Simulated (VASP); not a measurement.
A run of VASP 6.6.1:

File INCAR:

```
SYSTEM = WS2F
ALGO     = Normal         ! electronic algorithm
EDIFF    = 1E-6           ! SCF threshold, eV
ENCUT    = 600            ! plane-wave cutoff, eV
GGA      = PE             ! functional
GGA_COMPAT= .False.      
ISIF     = 2              ! what is computed and relaxed
ISMEAR   = 0              ! smearing method
LASPH    = .True.         ! aspherical terms in the spheres
LCHARG   = .False.        ! write CHGCAR
LREAL    = .False.        ! projectors in reciprocal space
LWAVE    = .False.        ! write WAVECAR
NBANDS   = 24             ! bands
NELM     = 120            ! most SCF steps
PREC     = Accurate       ! precision mode
SIGMA    = 0.15           ! smearing width, eV
```

Contents of KPOINTS:

```
k-points
0
Gamma
  4 4 3
  0 0 0
```

File POSCAR:

```
WS2F
1.0
    4.2753658223      0.0000000000      0.0000000000
    0.0000000000      4.2753658223      0.0000000000
    0.0000000000      0.0000000000      5.6816793937
W S F
1 2 1
Direct
    0.0000000000      0.0000000000      0.3086189393
    0.5000000000      0.0000000000      0.4794972889
    0.0000000000      0.5000000000      0.4794972889
    0.0000000000      0.0000000000      0.9795490829
```

Potentials or basis: VASP PAW PBE potentials, release 64 (W_sv, S, F).

Launch:

```sh
$ cat potpaw_PBE.64/W_sv/POTCAR potpaw_PBE.64/S/POTCAR potpaw_PBE.64/F/POTCAR > POTCAR
$ mpirun -np 1 vasp_std > vasp.out
```

Hardware: 1 thread of Intel(R) Xeon(R) Processor (Emerald Rapids), on a shared host.

How long does it take, and how much memory?

Run time: 60 s on 1 thread of Intel(R) Xeon(R) Processor (Emerald Rapids), on a shared host, peak memory 0.25 GiB. Counts: scf iterations 15, k points 12.
